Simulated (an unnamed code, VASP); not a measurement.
# Two plane-wave programs on V

```
V
1.0
    -1.46365    1.46365    1.46365
     1.46365   -1.46365    1.46365
     1.46365    1.46365   -1.46365
V
1
Direct
  0.00000 0.00000 0.00000
```

Alike in both runs: task single point; functional LDA; k mesh 15 × 15 × 15; occupations methfessel-paxton of order 1, width 0.3 eV; no spin polarisation.

|  | VASP | unnamed code |
| --- | --- | --- |
| version | VASP 6.6.1 | unnamed code |
| potentials or method | VASP PAW LDA potentials, release 64 (V_sv), cutoff 520 eV | plane waves (420 eV) with PAW, scalar-relativistic |
| valence electrons in the cell | 13 | 13 |

|  | VASP | unnamed code | unnamed code less VASP |
| --- | --- | --- | --- |
| pressure (GPa) | 0.1 | -0.4 | -0.51 |

LDA's correlation is that of Perdew and Zunger in VASP and of Perdew and Wang (1992) in the unnamed code.

How long it took:

|  | VASP | unnamed code |
| --- | --- | --- |
| wall time | not given | 0.81 s |
| run on | 1 core | 2 threads |
| processor | Intel Xeon 8259CL | Arm Neoverse V2 |
| launch command | `mpirun -np 1 vasp_std > vasp.out` | `dft run input.yaml --threads 2 --pin off --max-ram 5120MiB --backend cpu --events-out ev --progress --plain --runs-dir out` |

Each time is that of a single run on a host shared with other jobs, which can slow it. A run may also have computed things that aren't shown. The unnamed code was a development build. These times show the scale of the cost.
